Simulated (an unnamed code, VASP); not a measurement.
# One calculation of C, two programs

File INCAR:

```
SYSTEM = C
ALGO = Normal
EDIFF = 1E-6
ENCUT = 910
GGA_COMPAT = .False.
ISIF = 2
ISMEAR = 0
LASPH = .True.
LCHARG = .False.
LREAL = .False.
LWAVE = .False.
NBANDS = 11
NELM = 120
PREC = Accurate
SIGMA = 0.05
```

The input KPOINTS:

```
k-points
0
Gamma
  12 12 12
  0 0 0
```

The input POSCAR:

```
C
1.0
    0.0000000000      1.6960438136      1.8678530519
    1.6960438136      0.0000000000      1.8678530519
    1.6960438136      1.6960438136      0.0000000000
C
2
Direct
    0.5000000000      0.5000000000      0.5000000000
    0.7500000000      0.7500000000      0.7500000000
```

Input for the unnamed code:

```yaml
crystal:
  lattice:
    - [0.0, 1.6960438136, 1.8678530519]
    - [1.6960438136, 0.0, 1.8678530519]
    - [1.6960438136, 1.6960438136, 0.0]
  atoms:
    - { symbol: C, position: [0.5, 0.5, 0.5] }
    - { symbol: C, position: [0.75, 0.75, 0.75] }
basis:
  ecutwfc: 520.0
kpoints:
  mp_grid: { grid: [12, 12, 12] }
hamiltonian:
  xc: lda
  pseudopotentials: { kind: paw, paw: { folder: soft_1 } }
scf:
  occupations: { method: gaussian, width: 0.05 }
output:
  forces: true
  stress: true
  eigenvalues: true
```

Alike in both runs: task single point; functional LDA; k mesh 12 × 12 × 12; occupations gaussian, width 0.05 eV; no spin polarisation.

|  | VASP | unnamed code |
| --- | --- | --- |
| version | VASP 6.6.1 | unnamed code |
| potentials or method | VASP PAW LDA potentials, release 64 (C_h), cutoff 910 eV | scalar-relativistic, plane waves, PAW |
| valence electrons in the cell | 8 | 8 |

|  | VASP | unnamed code | unnamed code less VASP |
| --- | --- | --- | --- |
| gap on the k mesh at the Fermi level (eV) | 3.02 | 3.02 | +0.006 |
| least direct gap on the mesh (eV) | 4.83 | 4.83 | -0.003 |

LDA's correlation is that of Perdew and Zunger in VASP and of Perdew and Wang (1992) in the unnamed code.

Noted on VASP's run: the cutoff is short for stress, so the pressure is rough.

Cost of the runs:

- unnamed code: 1.2 s of wall time on 1 thread of an Arm Neoverse V2, started by `dft run input.yaml --threads 1 --pin off --max-ram 2048MiB --backend cpu --events-out ev --progress --plain --runs-dir out`.

Each time is that of a single run on a host shared with other jobs, which can slow it. A time includes anything else that the run computed. The unnamed code was a development build.
